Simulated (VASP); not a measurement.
Pb3Se, 8 atoms in the cell. The structure is hexagonal, space group P6/mmm (No. 191). Conventional cell: a = 8.600 Å, b = 8.600 Å, c = 5.690 Å, α = 90.00°, β = 90.00°, γ = 120.00°. Within 4.0 Å of Pb (site symmetry mm2) lie 4 Pb at 3.05 to 3.32 Å and 2 Se at 3.36 Å. Within 3.7 Å of Se (site symmetry 6mm) lie 2 Se at 2.83 to 2.86 Å and 6 Pb at 3.36 Å. The cell was generated, and may not be a known phase.

```yaml
Program: VASP 6.6.1
Task: relaxation of cell and atoms
Functional: PBE
Potentials_or_basis: VASP PAW PBE potentials, release 64 (Pb_d, Se)
Cutoff: 600 eV
k_mesh: 3 × 3 × 4
Occupations: gaussian, width 0.1 eV
Spin: no spin polarisation
Dipole_correction: no
Further_INCAR_settings: ALGO = Normal; EDIFF = 1e-07; IBRION = 2; EDIFFG = -0.04; NSW = 90; ISIF = 3
```

Potentials or basis: VASP PAW PBE potentials, release 64 (Pb_d, Se).

The run is started by

```sh
$ cat potpaw_PBE.64/Pb_d/POTCAR potpaw_PBE.64/Se/POTCAR > POTCAR
$ mpirun -np 1 vasp_std > vasp.out
```

Hardware: 1 thread of Intel(R) Xeon(R) 6975P-C (Granite Rapids), on a shared host.

How long does it take, and how much memory?

Wall time 31 min on 1 thread of Intel(R) Xeon(R) 6975P-C (Granite Rapids), on a shared host, peak memory 0.66 GiB. Counts: scf iterations 77, k points 9, ion steps 7.
